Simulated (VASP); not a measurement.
# Ba (P4/mmm) in VASP: further runs

The runs below take Ba through single point, with PBE.

Program: VASP 6.6.1. These are calculated values, not measurements. Logs are shortened: lines on timing, memory, paths and dates and some standing lists are left out, and cuts for length are marked.

## Step 1: The cell of the first run

The structure is tetragonal, space group P4/mmm (No. 123). The conventional cell has a = 4.193 Å, b = 4.193 Å, c = 4.296 Å, α = 90.00°, β = 90.00°, γ = 90.00°. Within 5.5 Å of Ba (site symmetry 4/mmm) lie 6 Ba at 4.19 to 4.30 Å.

## Step 2: Single point, PBE

INCAR reads:

```
SYSTEM = Ba
  ALGO = Normal
  EDIFF = 1E-7
  ENCUT = 520
  GGA = PE
  ISIF = 2
  ISMEAR = 0
  LASPH = .True.
  LCHARG = .False.
  LREAL = .False.
  LWAVE = .False.
  NBANDS = 11
  NELM = 100
  PREC = Accurate
  SIGMA = 0.1
```

KPOINTS reads:

```
k-points
0
Gamma
  4 4 4
  0 0 0
```

POSCAR reads:

```
Ba
1.0
    4.1928295724      0.0000000000      0.0000000000
    0.0000000000      4.1928295724      0.0000000000
    0.0000000000      0.0000000000      4.2959552062
Ba
1
Direct
    0.0000000000      0.0000000000      0.0000000000
```

Potentials or basis: VASP PAW PBE potentials, release 64 (Ba_sv).

The run is started by

```
cat potpaw_PBE.64/Ba_sv/POTCAR > POTCAR
mpirun -np 1 vasp_std > vasp.out
```

OUTCAR:

```text
SYSTEM = Ba
   EDIFF = 1E-7
   ENCUT = 520
   GGA = PE
   ISIF = 2
   ISMEAR = 0
   LASPH = .True.
   LREAL = .False.
   NELM = 100
   PREC = Accurate

 ion  position               nearest neighbor table
   1  0.000  0.000  0.000-

  LATTYP: Found a simple tetragonal cell.
 ALAT       =     4.1928295724
 C/A-ratio  =     1.0245957132

  Lattice vectors:

 A1 = (   4.1928295724,   0.0000000000,   0.0000000000)
 A2 = (   0.0000000000,   4.1928295724,   0.0000000000)
 A3 = (   0.0000000000,   0.0000000000,   4.2959552062)

Analysis of symmetry for initial positions (statically):
=====================================================================
 Subroutine PRICEL returns:
 Original cell was already a primitive cell.

 Routine SETGRP: Setting up the symmetry group for a
 simple tetragonal supercell.

 Subroutine GETGRP returns: Found 16 space group operations
 (whereof 16 operations were pure point group operations)
 out of a pool of 16 trial point group operations.

The static configuration has the point symmetry D_4h.

Analysis of symmetry for dynamics (positions and initial velocities):
=====================================================================
 Subroutine PRICEL returns:
 Original cell was already a primitive cell.

 Routine SETGRP: Setting up the symmetry group for a
 simple tetragonal supercell.

 Subroutine GETGRP returns: Found 16 space group operations
 (whereof 16 operations were pure point group operations)
 out of a pool of 16 trial point group operations.

The dynamic configuration has the point symmetry D_4h.

 Subroutine INISYM returns: Found 16 space group operations
 (whereof 16 operations are pure point group operations),
 and found     1 'primitive' translations

----------------------------------------------------------------------------------------

                                     Primitive cell

  volume of cell :      75.5221

  direct lattice vectors                    reciprocal lattice vectors
     4.192829572  0.000000000  0.000000000     0.238502420  0.000000000  0.000000000
     0.000000000  4.192829572  0.000000000     0.000000000  0.238502420  0.000000000
     0.000000000  0.000000000  4.295955206     0.000000000  0.000000000  0.232777101

  length of vectors
     4.192829572  4.192829572  4.295955206     0.238502420  0.238502420  0.232777101

  position of ions in fractional coordinates (direct lattice)
     0.000000000  0.000000000  0.000000000

  ion indices of the primitive-cell ions
   primitive index   ion index
                 1           1

----------------------------------------------------------------------------------------

 KPOINTS: k-points

Automatic generation of k-mesh.
 Grid dimensions read from file:
 generate k-points for:    4    4    4

 Generating k-lattice:

  Cartesian coordinates                     Fractional coordinates (reciprocal lattice)
     0.059625605  0.000000000  0.000000000     0.250000000  0.000000000  0.000000000
     0.000000000  0.059625605  0.000000000     0.000000000  0.250000000  0.000000000
     0.000000000  0.000000000  0.058194275     0.000000000  0.000000000  0.250000000

  Length of vectors
     0.059625605  0.059625605  0.058194275

  Shift w.r.t. Gamma in fractional coordinates (k-lattice)
     0.000000000  0.000000000  0.000000000

 Subroutine IBZKPT returns following result:
 ===========================================

 Found     18 irreducible k-points:

 Following reciprocal coordinates:
            Coordinates               Weight
  0.000000  0.000000  0.000000      1.000000
  0.250000  0.000000  0.000000      4.000000
  0.500000  0.000000  0.000000      2.000000
  0.250000  0.250000  0.000000      4.000000
  0.500000  0.250000  0.000000      4.000000
  0.500000  0.500000  0.000000      1.000000
[... 10 lines left out ...]
  0.500000  0.250000  0.500000      4.000000
  0.500000  0.500000  0.500000      1.000000
   k-points           NKPTS =     18   k-points in BZ     NKDIM =     18   number of bands    NBANDS=     11
   number of dos      NEDOS =    301   number of ions     NIONS =      1
   total plane-waves  NPLWV =  32768
   dimension x,y,z NGX =    32 NGY =   32 NGZ =   32
   dimension x,y,z NGXF=    64 NGYF=   64 NGZF=   64
   ions per type =               1
   NGX,Y,Z   is equivalent  to a cutoff of  12.69, 12.69, 12.38 a.u.
   NGXF,Y,Z  is equivalent  to a cutoff of  25.38, 25.38, 24.77 a.u.
 SYSTEM =  Ba
   PREC   = accura    normal or accurate (medium, high low for compatibility)
   ISTART =      0    job   : 0-new  1-cont  2-samecut
   ICHARG =      2    charge: 1-file 2-atom 10-const
   ISPIN  =      1    spin polarized calculation?
   LNONCOLLINEAR =      F non collinear calculations
   LSORBIT =      F    spin-orbit coupling
   LASPH  =      T    aspherical Exc in radial PAW
   ENCUT  =  520.0 eV  38.22 Ry    6.18 a.u.   7.80  7.80  7.99*2*pi/ulx,y,z
   NELM   =    100;   NELMIN=  2; NELMDL= -5     # of ELM steps
   EDIFF  = 0.1E-06   stopping-criterion for ELM
   LREAL  =      F    real-space projection
   EDIFFG = 0.1E-05   stopping-criterion for IOM
   NSW    =      0    number of steps for IOM
   IBRION =     -1    ionic relax: 0-MD 1-quasi-New 2-CG
   NFREE  =      0    steps in history (QN), initial steepest desc. (CG)
   ISIF   =      2    stress and relaxation
   ISYM   =      2    0-nonsym 1-usesym 2-fastsym
   POTIM  = 0.5000    time-step for ionic-motion
   TEBEG  =    0.0;   TEEND  =   0.0 temperature during run
   PSTRESS=    0.0 pullay stress
   NELECT =      10.0000    total number of electrons
   NUPDOWN=      -1.0000    fix difference up-down
   EMIN   =  10.00;   EMAX   =-10.00  energy-range for DOS
   EFERMI =   0.00;   METHOD = LEGACY
   ISMEAR =     0;   SIGMA  =   0.10  broadening in eV -4-tet -1-fermi 0-gaus
   EFERMI_NEDOS =   21; number of points for ismear=-14 and -15
   IALGO  =     38    algorithm
   IMIX   =      4    mixing-type and parameters
     AMIX     =   0.40;   BMIX     =  1.00
     AMIX_MAG =   1.60;   BMIX_MAG =  1.00
  volume/ion in A,a.u.               =      75.52       509.65
  Fermi-wavevector in a.u.,A,eV,Ry     =   0.834418  1.576821  9.473093  0.696253
  Thomas-Fermi vector in A             =   1.947806
   LORBIT       =      0    0 simple, 1 ext, 2 COOP (PROOUT), +10 PAW based schemes
   GGA     = PE    functional components
   LHFCALC =     F    Hartree Fock is set to
   AEXX    =    0.0000 exact exchange contribution
   IVDW    =     0    specifies the selected vdW correction
   LEPSILON=     F    determine dielectric tensor
   LRPA    =     F    only Hartree local field effects (RPA)
 non-spin polarized calculation
 Gauss-broadening in eV      SIGMA  =   0.10
  energy-cutoff  :      520.00
  volume of cell :       75.52
 maximum number of plane-waves:      2052
 NGX is ok and might be reduce to    32

 number of electron      10.0000000 magnetization

 Free energy of the ion-electron system (eV)
  ---------------------------------------------------
  ext. energy  EPLUGINS =         0.00000000
  ---------------------------------------------------
  free energy    TOTEN  =        -1.50404822 eV

  energy without entropy =       -1.47995511  energy(sigma->0) =       -1.49200166

 E-fermi :   0.9361     XC(G=0):  -6.8315

 val. band max:        0.9294720280   @ k =   0.5000   0.2500   0.2500
 cond. band min:       0.9577757792   @ k =   0.5000   0.2500   0.0000
 fundamental gap:      0.0283037512
 Fermi energy:         0.9360872596

 k-point     1 :       0.0000    0.0000    0.0000
  band No.  band energies     occupation
      1     -28.3584      2.00000
      2     -13.3626      2.00000
      3     -13.3096      2.00000
      4     -13.3096      2.00000
      5      -1.4746      2.00000
      6       1.1630      0.00133
      7       1.1687      0.00100
      8       4.9802      0.00000
      9       4.9802      0.00000
     10       5.1136      0.00000
     11       7.3002      0.00000

 k-point     2 :       0.2500    0.0000    0.0000
  band No.  band energies     occupation
      1     -28.3442      2.00000
      2     -13.5252      2.00000
      3     -13.3434      2.00000
      4     -13.2910      2.00000
      5      -0.7904      2.00000
      6       1.3887      0.00000
      7       1.6857      0.00000
      8       3.8336      0.00000
      9       4.0180      0.00000
     10       5.0795      0.00000
     11       5.9382      0.00000

 k-point     3 :       0.5000    0.0000    0.0000
  band No.  band energies     occupation
      1     -28.3298      2.00000
      2     -13.7277      2.00000
      3     -13.3241      2.00000
      4     -13.2721      2.00000
      5       0.2233      2.00000
      6       1.4890      0.00000
      7       1.6532      0.00000
      8       3.1510      0.00000
      9       3.3468      0.00000
     10       5.1848      0.00000
     11       6.5843      0.00000

 k-point     4 :       0.2500    0.2500    0.0000
  band No.  band energies     occupation
      1     -28.3300      2.00000
      2     -13.5074      2.00000
      3     -13.4957      2.00000
      4     -13.3247      2.00000
      5      -0.1557      2.00000
      6       1.5842      0.00000
      7       2.2305      0.00000
      8       3.0054      0.00000
      9       3.8758      0.00000
     10       4.1644      0.00000
     11       6.7442      0.00000

 k-point     5 :       0.5000    0.2500    0.0000
  band No.  band energies     occupation
      1     -28.3158      2.00000
      2     -13.6999      2.00000
      3     -13.4777      2.00000
      4     -13.3058      2.00000
      5       0.8627      1.70099
      6       0.9578      0.75905
      7       2.4134      0.00000
      8       3.3398      0.00000
      9       3.4370      0.00000
     10       4.2104      0.00000
     11       6.5018      0.00000
[... 127 lines left out ...]
 k-point    15 :       0.5000    0.0000    0.5000
  band No.  band energies     occupation
      1     -28.3090      2.00000
      2     -13.6828      2.00000
      3     -13.6456      2.00000
      4     -13.2445      2.00000
      5       0.3648      2.00000
      6       1.4598      0.00000
      7       3.5565      0.00000
      8       3.5736      0.00000
      9       3.6831      0.00000
     10       3.7958      0.00000
     11       6.0509      0.00000

 k-point    16 :       0.2500    0.2500    0.5000
  band No.  band energies     occupation
      1     -28.3093      2.00000
      2     -13.6471      2.00000
      3     -13.4703      2.00000
      4     -13.4603      2.00000
      5       0.9279      1.09221
      6       1.6316      0.00000
      7       2.0162      0.00000
      8       2.8812      0.00000
      9       3.4207      0.00000
     10       4.9254      0.00000
     11       6.3882      0.00000

 k-point    17 :       0.5000    0.2500    0.5000
  band No.  band energies     occupation
      1     -28.2953      2.00000
      2     -13.6569      2.00000
      3     -13.6203      2.00000
      4     -13.4429      2.00000
      5       0.7063      1.99885
      6       1.7873      0.00000
      7       1.8918      0.00000
      8       2.8979      0.00000
      9       5.4484      0.00000
     10       5.5043      0.00000
     11       6.1411      0.00000

 k-point    18 :       0.5000    0.5000    0.5000
  band No.  band energies     occupation
      1     -28.2815      2.00000
      2     -13.6306      2.00000
      3     -13.6306      2.00000
      4     -13.5947      2.00000
      5       1.0635      0.07155
      6       1.1836      0.00047
      7       1.1836      0.00047
      8       4.7557      0.00000
      9       6.1571      0.00000
     10       6.1603      0.00000
     11       6.2546      0.00000

------------------------ aborting loop because EDIFF is reached ----------------------------------------

  FORCE on cell =-STRESS in cart. coord.  units (eV):
  Direction    XX          YY          ZZ          XY          YZ          ZX
  --------------------------------------------------------------------------------------
  -------------------------------------------------------------------------------------
  Total       -0.3921479     -0.3921479     -0.4336896      0.0000000      0.0000000      0.0000000
  in kB       -8.3192920     -8.3192920     -9.2005847      0.0000000      0.0000000      0.0000000
  external PRESSURE =      -8.6130562 kB  Pullay stress =       0.0000000 kB

 VOLUME and BASIS-vectors are now :
 -----------------------------------------------------------------------------
  energy-cutoff  :      520.00
  volume of cell :       75.52
      direct lattice vectors                 reciprocal lattice vectors
     4.192829572  0.000000000  0.000000000     0.238502420  0.000000000  0.000000000
     0.000000000  4.192829572  0.000000000     0.000000000  0.238502420  0.000000000
     0.000000000  0.000000000  4.295955206     0.000000000  0.000000000  0.232777101

 POSITION                                       TOTAL-FORCE (eV/Angst)
 -----------------------------------------------------------------------------------
      0.00000      0.00000      0.00000         0.000000      0.000000      0.000000
 -----------------------------------------------------------------------------------
    total drift:                               -0.000000     -0.000000      0.000000

  FREE ENERGIE OF THE ION-ELECTRON SYSTEM (eV)
  ---------------------------------------------------
  free  energy   TOTEN  =        -1.5040482186 eV

  energy  without entropy=       -1.4799551053  energy(sigma->0) =       -1.49200166
```

Wall time 14 s (1 thread of Intel Xeon 8259CL, shared host); peak memory 0.18 GiB.

What came out:

| Item | Value |
| --- | --- |
| Free energy | -1.5040 eV |
| Pressure | -0.9 GPa |
| Band gap on the k mesh | zero (bands 5 and 6 overlap by 0.22 eV) |

Caveat: the k points lie up to 0.37 Å⁻¹ apart; spin-orbit coupling is left out, which moves the levels of the heavy elements.

(Part 1 of 2 ends here.)

The gap in the log of VASP goes by the Fermi energy; the results here count the filled bands.